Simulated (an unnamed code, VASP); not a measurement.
## AlNi3 in VASP and in the unnamed code

The input INCAR:

```
ALGO = Fast
EDIFF = 1E-6
ENCUT = 520
GGA = PE
ISIF = 2
ISMEAR = 0
ISPIN = 2
LASPH = True
LCHARG = False
LMAXMIX = 4
LORBIT = 11
LREAL = False
LWAVE = False
MAGMOM = 0 0.33 0.33 0.33
NBANDS = 28
NELM = 150
PREC = Accurate
SIGMA = 0.1
```

File KPOINTS:

```
k-points
0
Gamma
  12 12 12
```

POSCAR

```
AlNi3
1.0
    3.7970507708      0.0000000000      0.0000000000
    0.0000000000      3.7970507708      0.0000000000
    0.0000000000      0.0000000000      3.7970507708
Al Ni
1 3
Direct
    0.0000000000      0.0000000000      0.0000000000
    0.0000000000      0.5000000000      0.5000000000
    0.5000000000      0.0000000000      0.5000000000
    0.5000000000      0.5000000000      0.0000000000
```

Input for the unnamed code:

```yaml
crystal:
  lattice:
    - [3.7970507708, 0.0, 0.0]
    - [0.0, 3.7970507708, 0.0]
    - [0.0, 0.0, 3.7970507708]
  atoms:
    - { symbol: Al, position: [0.0, 0.0, 0.0] }
    - { symbol: Ni, position: [0.0, 0.5, 0.5], spin: 0.33 }
    - { symbol: Ni, position: [0.5, 0.0, 0.5], spin: 0.33 }
    - { symbol: Ni, position: [0.5, 0.5, 0.0], spin: 0.33 }
basis:
  ecutwfc: 420
kpoints:
  mp_grid: { grid: [12, 12, 12] }
hamiltonian:
  xc: pbe
scf:
  occupations: { method: gaussian, width: 0.1 }
output:
  forces: true
  stress: true
  eigenvalues: true
  populations: true
magnetization:
  spin_polarized: true
```

Alike in both runs: task single point; functional PBE; k mesh 12 × 12 × 12; occupations gaussian, width 0.1 eV; collinear spin.

|  | VASP | unnamed code |
| --- | --- | --- |
| version | VASP 6.6.1 | unnamed code |
| potentials or method | VASP PAW PBE potentials, release 64 (Al, Ni), cutoff 520 eV | scalar-relativistic, plane waves, PAW |
| valence electrons in the cell | 33 | 57 |

VASP gave:

| Quantity | Value |
| --- | --- |
| gap on the k mesh at the Fermi level (eV) | none |
| pressure (GPa) | -21.9 |
| net moment per atom (μB) | 0.19 |
| size of the moment on the site where the two differ most (μB) | 0.29 |

Task: Estimate the unnamed code's values.

Result: gap on the k mesh at the Fermi level (eV): none; pressure (GPa): -22.1; net moment per atom (μB): 0.20; size of the moment on the site where the two differ most (μB): 0.31.

Site moments also hang on the region over which each program counts them. A gap of «none» marks a metal or a gap that the smearing closes. With one functional, cell and mesh, what is left measures potentials, basis and numerics. VASP's potentials hold 33 valence electrons a cell and the unnamed code's 57, so a difference there can come from the potentials and not from the codes.
